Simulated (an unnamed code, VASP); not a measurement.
Sb in VASP and in the unnamed code

```
Sb
1.0
     2.14702    1.23958    3.66455
    -2.14702    1.23958    3.66455
     0.00000   -2.47917    3.66455
Sb
2
Direct
  0.23553 0.23553 0.23553
  0.76447 0.76447 0.76447
```

Alike in both runs: functional LDA; k mesh 9 × 9 × 9; occupations gaussian, width 0.1 eV; no spin polarisation.

The unnamed code relaxed the structure, and its values are those at the end. VASP's run is a single point on that final structure, the one shown.

```csv
,VASP,unnamed code
version,VASP 6.6.1,unnamed code
potentials or method,"VASP PAW LDA potentials, release 64 (Sb)","scalar-relativistic, plane waves, PAW"
plane-wave cutoff (eV),520,420
valence electrons in the cell,10,30
```

VASP gave:

| Property | Result |
| --- | --- |
| gap on the k mesh at the Fermi level (eV) | 0.04 |
| least direct gap on the mesh (eV) | 0.44 |
| pressure (GPa) | 0.3 |
| rms of the force components (eV/Å) | 0.037 |

**Question.** Estimate the unnamed code's values.

**Answer.** gap on the k mesh at the Fermi level (eV): 0.06; least direct gap on the mesh (eV): 0.46; pressure (GPa): 0.0; rms of the force components (eV/Å): 0.001.

The unnamed code warns that its potentials were made for another functional, while VASP's fit it. LDA's correlation is that of Perdew and Zunger in VASP and of Perdew and Wang (1992) in the unnamed code. VASP's potentials hold 10 valence electrons a cell and the unnamed code's 30, so a difference there can come from the potentials and not from the codes.

Spin-orbit coupling is off throughout.

Time and hardware:

- unnamed code: 12 s of wall time on 2 threads of an Intel Xeon at 2.3 GHz, started by `dft run input.yaml --threads 2 --pin off --max-ram 6144MiB --backend cpu --events-out ev --progress --plain --runs-dir out`.

Each time is that of a single run on a shared host, so it is rough. The unnamed code's time covers its whole relaxation, of 6 steps. The unnamed code was a development build. These times show the scale of the cost.
